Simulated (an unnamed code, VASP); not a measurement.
Two plane-wave programs on In

INCAR

```
SYSTEM = In
PREC     = Accurate       ! precision mode
ENCUT    = 520            ! plane-wave cutoff, eV
EDIFF    = 1E-6           ! SCF threshold, eV
ISMEAR   = 1              ! smearing method
SIGMA    = 0.1            ! smearing width, eV
LREAL    = .FALSE.        ! projectors in reciprocal space
LASPH    = .TRUE.         ! aspherical terms in the spheres
NELM     = 60             ! most SCF steps
ALGO     = Normal         ! electronic algorithm
ISIF     = 2              ! what is computed and relaxed
LWAVE    = .FALSE.        ! write WAVECAR
LCHARG   = .FALSE.        ! write CHGCAR
GGA      = CA             ! functional
NBANDS   = 12             ! bands
```

KPOINTS

```
Automatic mesh
0
G
  12 12 14
  0 0 0
```

File POSCAR:

```
In
1.0
   -1.6019898026      1.6281983263      2.4755659685
    1.6281983263     -1.6019898026      2.4755659685
    1.5260503434      1.5260503434     -2.4583443292
In
1
Direct
    0.0000000000      0.0000000000      0.0000000000
```

Input for the unnamed code:

```yaml
crystal:
  lattice:
    - [-1.6019898026, 1.6281983263, 2.4755659685]
    - [1.6281983263, -1.6019898026, 2.4755659685]
    - [1.5260503434, 1.5260503434, -2.4583443292]
  atoms:
    - { symbol: In, position: [0.0, 0.0, 0.0] }
hamiltonian:
  xc: lda
  pseudopotentials:
    kind: paw
    paw:
      In: "pseudopotentials/In.paw"
basis:
  ecutwfc: 420
  fft_grid_basis: typed
kpoints:
  mp_grid: { grid: [12, 12, 14], shift: [0, 0, 0] }
magnetization:
  spin_polarized: false
scf:
  occupations: { method: methfessel_paxton, width: 0.1 }
  lower_state_search: "off"
output:
  stress: true
  write_density: true
  write_potential: true
  elf: true
  volumetric_format: npy
```

Alike in both runs: task single point; functional LDA; k mesh 12 × 12 × 14; occupations methfessel-paxton of order 1, width 0.1 eV; no spin polarisation.

|  | VASP | unnamed code |
| --- | --- | --- |
| version | VASP 6.6.1 | unnamed code |
| potentials or method | VASP PAW LDA potentials, release 64 (In_d), cutoff 520 eV | plane waves (420 eV) with PAW, scalar-relativistic |
| valence electrons in the cell | 13 | 13 |

|  | VASP | unnamed code | unnamed code less VASP |
| --- | --- | --- | --- |
| pressure (GPa) | 0.0 | 0.0 | -0.04 |
| traceless stress, the component that is largest in VASP (GPa) | 0.19 | 0.19 | -0.002 |

LDA's correlation is that of Perdew and Zunger in VASP and of Perdew and Wang (1992) in the unnamed code.

Time and hardware:

|  | unnamed code | VASP |
| --- | --- | --- |
| wall time | 6.3 s | not given |
| run on | 2 threads | 1 core |
| processor | Arm Neoverse V1 | Intel Xeon 6975P-C (Granite Rapids) |
| launch command | `dft run input.yaml --threads 2 --pin off --max-ram 5120MiB --backend cpu --events-out ev --progress --plain --runs-dir out` | `mpirun -np 1 vasp_std > vasp.out` |

Each run was timed once on a shared host, so it is rough. A time includes anything else that the run computed. The unnamed code was a development build.
